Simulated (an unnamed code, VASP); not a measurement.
MoSe3 in VASP and in the unnamed code

INCAR

```
SYSTEM = MoSe3
PREC = Accurate ; ENCUT = 600
EDIFF = 1E-6 ; ISMEAR = 0
SIGMA = 0.1 ; LREAL = .False.
LASPH = .True. ; NELM = 100
ALGO = Normal ; ISIF = 3
LWAVE = .False. ; LCHARG = .False.
GGA = PE ; IBRION = 2
NSW = 100 ; EDIFFG = -0.01
```

KPOINTS

```
regular mesh
0
Gamma
  10 10 10
  0 0 0
```

POSCAR

```
MoSe3
1.0
    4.9415570105      0.0000000000      0.0000000000
    0.0000000000      4.9415570105      0.0000000000
    0.0000000000      0.0000000000      4.9415570105
Mo Se
1 3
Direct
    0.0000000000      0.0000000000      0.0000000000
    0.0000000000      0.5000000000      0.0000000000
    0.0000000000      0.0000000000      0.5000000000
    0.5000000000      0.0000000000      0.0000000000
```

Input for the unnamed code:

```yaml
crystal:
  lattice:
    - [4.9415570105, 0.0, 0.0]
    - [0.0, 4.9415570105, 0.0]
    - [0.0, 0.0, 4.9415570105]
  atoms:
    - { symbol: Mo, position: [0.0, 0.0, 0.0] }
    - { symbol: Se, position: [0.0, 0.5, 0.0] }
    - { symbol: Se, position: [0.0, 0.0, 0.5] }
    - { symbol: Se, position: [0.5, 0.0, 0.0] }
basis:
  ecutwfc: 420
kpoints:
  mp_grid: { grid: [10, 10, 10] }
hamiltonian:
  xc: pbe
scf:
  occupations: { method: gaussian, width: 0.1 }
output:
  forces: true
  stress: true
  eigenvalues: true
  write_density: true
  write_potential: true
  elf: true
  volumetric_format: npy
relax:
  adjacent_minimum: "off"
  f_tol: 0.01
  max_steps: 80
  cell: { stress_tol: 0.05 }
```

Alike in both runs: task relaxation of cell and atoms; functional PBE; k mesh 10 × 10 × 10; occupations gaussian, width 0.1 eV; no spin polarisation.

|  | VASP | unnamed code |
| --- | --- | --- |
| version | VASP 6.6.1 | unnamed code |
| potentials or method | VASP PAW PBE potentials, release 64 (Mo_sv, Se) | scalar-relativistic, plane waves, PAW |
| plane-wave cutoff (eV) | 600 | 420 |
| valence electrons in the cell | 32 | 62 |

```tsv
	VASP	unnamed code	unnamed code less VASP
gap on the k mesh at the Fermi level, each at its own relaxed structure (eV)	none	none	-
relaxed volume (Å³/atom)	30.25	30.24	-0.014
relaxed length of the cell vector where the two differ most in proportion (Å)	4.946	4.945	-0.0008
```

A gap of «none» marks a metal or a gap that the smearing closes. VASP's potentials hold 32 valence electrons a cell and the unnamed code's 62, so a difference there can come from the potentials and not from the codes.

How long it took:

|  | VASP | unnamed code |
| --- | --- | --- |
| wall time | not given | 12 s |
| run on | 1 core | 1 thread |
| processor | Intel Xeon 6975P-C (Granite Rapids) | AMD EPYC 9R45 (Zen 5) |
| launch command | `mpirun -np 1 vasp_std > vasp.out` | `dft run input.yaml --threads 1 --pin off --max-ram 2560MiB --backend cpu --events-out ev --progress --plain --runs-dir out` |

Each time is that of a single run on a shared host, so it is rough. The unnamed code's time covers its whole relaxation, of 3 steps. The unnamed code was a development build. These times show the scale of the cost.
